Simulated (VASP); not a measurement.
Write the native input for VASP 6.6.1 that does the following.

* Task: single point
* Functional: PBE
* Potentials or basis: VASP PAW PBE potentials, release 64 (Te, Bi_d)
* Cutoff: 520 eV
* k mesh: 8 × 4 × 1
* Occupations: gaussian, width 0.1 eV
* Spin: no spin polarisation
* Dipole correction: yes
* Further INCAR settings: LREAL = Auto; ALGO = Normal; EDIFF = 1e-06; NBANDS = 85

The structure of Bi2Te3 lies in POSCAR:

```
Bi2Te3
1.0
    4.4715303187      0.0000000000      0.0000000000
    0.0000000000     10.1692627941      0.0000000000
    0.0000000000      0.0000000000     25.4972217534
Te Bi
9 6
Direct
    0.5000000000      0.8076286144      0.3019432760
    0.0000000000      0.5867152509      0.3299428252
    0.5000000000      0.9310973412      0.3992525519
    0.0000000000      0.7009772787      0.4506394094
    0.5000000000      0.4709404962      0.4715926078
    0.0000000000      0.8234461454      0.5596626154
    0.5000000000      0.5909106648      0.5951825888
    0.0000000000      0.3606278740      0.6217612856
    0.5000000000      0.7219379930      0.6947067748
    0.5000000000      0.3933214378      0.3566575780
    0.0000000000      0.1391739570      0.3754226508
    0.0000000000      0.2553373544      0.4878216442
    0.5000000000      0.0283455079      0.5321190009
    0.5000000000      0.1618968411      0.6397275508
    0.0000000000      0.9179998247      0.6806232683
```

One way to write it, as run:

INCAR

```
  PREC = Accurate
  ENCUT = 520
  EDIFF = 1E-6
  ISMEAR = 0
  SIGMA = 0.1
  LREAL = Auto
  LASPH = T
  NELM = 80
  ALGO = Normal
  ISIF = 2
  LWAVE = F
  LCHARG = F
  LDIPOL = T
  IDIPOL = 3
  DIPOL = 0.5 0.5 0.500
  GGA = PE
  NBANDS = 85
  KPAR = 4
```

KPOINTS

```
Automatic mesh
0
Gamma
  8 4 1
```

Potentials or basis: VASP PAW PBE potentials, release 64 (Te, Bi_d).

Run with:

```bash
$ cat potpaw_PBE.64/Te/POTCAR potpaw_PBE.64/Bi_d/POTCAR > POTCAR
$ mpirun -np 4 vasp_std > vasp.out
```

Results of the run:

The largest force is 0.022 eV/Å and the band gap on the k mesh is 0.07 eV (least direct gap 0.20 eV).

Caveat: spin-orbit coupling is left out, which moves the levels of the heavy elements.

Run time: 23 min on 4 MPI ranks on Intel(R) Xeon(R) Platinum 8488C (Sapphire Rapids), with other jobs on the host, peak memory 1.6 GiB a rank.
